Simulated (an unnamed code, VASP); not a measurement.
**Cs2Ga: VASP beside the unnamed code**

INCAR

```
  PREC = Accurate
  ENCUT = 500
  EDIFF = 1E-7
  ISMEAR = 0
  SIGMA = 0.1
  LREAL = F
  LASPH = T
  NELM = 120
  ALGO = Normal
  ISIF = 3
  LWAVE = F
  LCHARG = F
  GGA = PE
  IBRION = 2
  NSW = 100
  EDIFFG = -0.01
  GGA_COMPAT = F
  NELMIN = 4
```

Contents of KPOINTS:

```
Automatic mesh
0
Gamma
  12 12 12
```

The input POSCAR:

```
Cs2Ga
1.0
    6.7164897634      0.0000000000      0.0000000000
   -3.3582448817      5.8166507593      0.0000000000
    0.0000000000      0.0000000000      3.9557230876
Cs Ga
2 1
Direct
    0.3333333333      0.6666666667      0.5000000000
    0.6666666667      0.3333333333      0.5000000000
    0.0000000000      0.0000000000      0.0000000000
```

Input for the unnamed code:

```yaml
crystal:
  lattice:
    - [6.7164897634, 0.0, 0.0]
    - [-3.3582448817, 5.8166507593, 0.0]
    - [0.0, 0.0, 3.9557230876]
  atoms:
    - { symbol: Cs, position: [0.3333333333, 0.6666666667, 0.5] }
    - { symbol: Cs, position: [0.6666666667, 0.3333333333, 0.5] }
    - { symbol: Ga, position: [0.0, 0.0, 0.0] }
basis:
  ecutwfc: 420
kpoints:
  mp_grid: { grid: [12, 12, 12] }
hamiltonian:
  xc: pbe
scf:
  occupations: { method: gaussian, width: 0.1 }
output:
  forces: true
  stress: true
  eigenvalues: true
relax:
  adjacent_minimum: "off"
  f_tol: 0.01
  max_steps: 80
  cell: { stress_tol: 0.05 }
```

Alike in both runs: task relaxation of cell and atoms; functional PBE; k mesh 12 × 12 × 12; occupations gaussian, width 0.1 eV; no spin polarisation.

|  | VASP | unnamed code |
| --- | --- | --- |
| version | VASP 6.6.1 | unnamed code |
| potentials or method | VASP PAW PBE potentials, release 64 (Cs_sv, Ga_d) | scalar-relativistic, plane waves, PAW |
| plane-wave cutoff (eV) | 500 | 420 |
| valence electrons in the cell | 31 | 31 |

|  | VASP | unnamed code | unnamed code less VASP |
| --- | --- | --- | --- |
| gap on the k mesh at the Fermi level, each at its own relaxed structure (eV) | none | none | - |
| relaxed volume (Å³/atom) | 53.15 | 52.85 | -0.293 |
| relaxed length of the cell vector where the two differ most in proportion (Å) | 6.663 | 6.646 | -0.0166 |

A gap of «none» marks a metal or a gap that the smearing closes.

Spin-orbit coupling is off throughout.

Cost of the runs:

- unnamed code: 178 s of wall time on 1 thread of an Arm Neoverse V1, started by `dft run input.yaml --threads 1 --pin off --max-ram 2560MiB --backend cpu --events-out ev --progress --plain --runs-dir out`.

Each time is that of a single run on a host shared with other jobs, which can slow it. The unnamed code's time covers its whole relaxation, of 6 steps. The unnamed code was a development build.
